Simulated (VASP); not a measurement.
InAs, 2 atoms in the cell. It takes space group Fm-3m (No. 225, cubic). The conventional cell has a = 5.507 Å, b = 5.507 Å, c = 5.507 Å, α = 90.00°, β = 90.00°, γ = 90.00°. In (site symmetry m-3m) has 6 As at 2.75 Å within 3.6 Å. Within 3.6 Å of As (site symmetry m-3m) lie 6 In at 2.75 Å. 

* Program: VASP 6.6.1
* Task: single point
* Functional: r2SCAN
* Dispersion: rVV10
* Potentials or basis: VASP PAW PBE potentials, release 64 (In_d, As_d)
* Cutoff: 560 eV
* k mesh: 14 × 14 × 14
* Occupations: gaussian, width 0.1 eV
* Spin: no spin polarisation
* Dipole correction: no
* Further INCAR settings: ALGO = Normal; EDIFF = 1e-06; NBANDS = 21

Potentials or basis: VASP PAW PBE potentials, release 64 (In_d, As_d).

Command:

```console
$ cat potpaw_PBE.64/In_d/POTCAR potpaw_PBE.64/As_d/POTCAR > POTCAR
$ cp INCAR.step1 INCAR
$ mpirun -np 1 vasp_std > vasp.out
$ cp INCAR.step2 INCAR
$ mpirun -np 1 vasp_std > vasp.out
```

Hardware: 1 thread of AMD EPYC 7R13 Processor (Zen 3), on a shared host.

Problem. How long does it take, and how much memory?

Solution. Wall time 7.8 min on 1 thread of AMD EPYC 7R13 Processor (Zen 3) (shared host), peak memory 0.32 GiB. Counts: k points 104.
